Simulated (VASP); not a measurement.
Wanted: the native input for a VASP 6.6.1 run.

* Task: single point
* Functional: PBE
* Potentials or basis: VASP PAW PBE potentials, release 64 (Ru_pv)
* Cutoff: 500 eV
* k mesh: 12 × 12 × 7
* Occupations: fermi-dirac, width 0.1 eV
* Spin: no spin polarisation
* Dipole correction: no
* Further INCAR settings: ALGO = Normal; EDIFF = 1e-06; NBANDS = 21

The structure of Ru lies in POSCAR:

```
Ru
1.0
    2.6984410400      0.0000000000      0.0000000000
   -1.3492205200      2.3369184900      0.0000000000
    0.0000000000      0.0000000000      4.2730500000
Ru
2
Direct
    0.3333333300      0.6666666700      0.2500000000
    0.6666666700      0.3333333300      0.7500000000
```

One way to write it, as run:

INCAR

```
SYSTEM = Ru
ALGO = Normal
EDIFF = 1E-6
ENCUT = 500
GGA = PE
GGA_COMPAT = .False.
ISIF = 2
ISMEAR = -1
LASPH = .True.
LCHARG = .False.
LREAL = .False.
LWAVE = .False.
NBANDS = 21
NELM = 120
PREC = Accurate
SIGMA = 0.1
```

KPOINTS

```
k-points
0
Gamma
  12 12 7
  0 0 0
```

Potentials or basis: VASP PAW PBE potentials, release 64 (Ru_pv).

Launch:

```sh
$ cat potpaw_PBE.64/Ru_pv/POTCAR > POTCAR
$ mpirun -np 1 vasp_std > vasp.out
```

It gave:

| Property | Result |
| --- | --- |
| Pressure | 7.1 GPa |
| Band gap on the k mesh | zero (bands 14 and 15 overlap by 3.00 eV) |

Caveat: the cell stands under pressure.

Wall time 23 s on 1 thread of Intel Xeon 8481C, with other jobs on the host, peak memory 0.16 GiB.
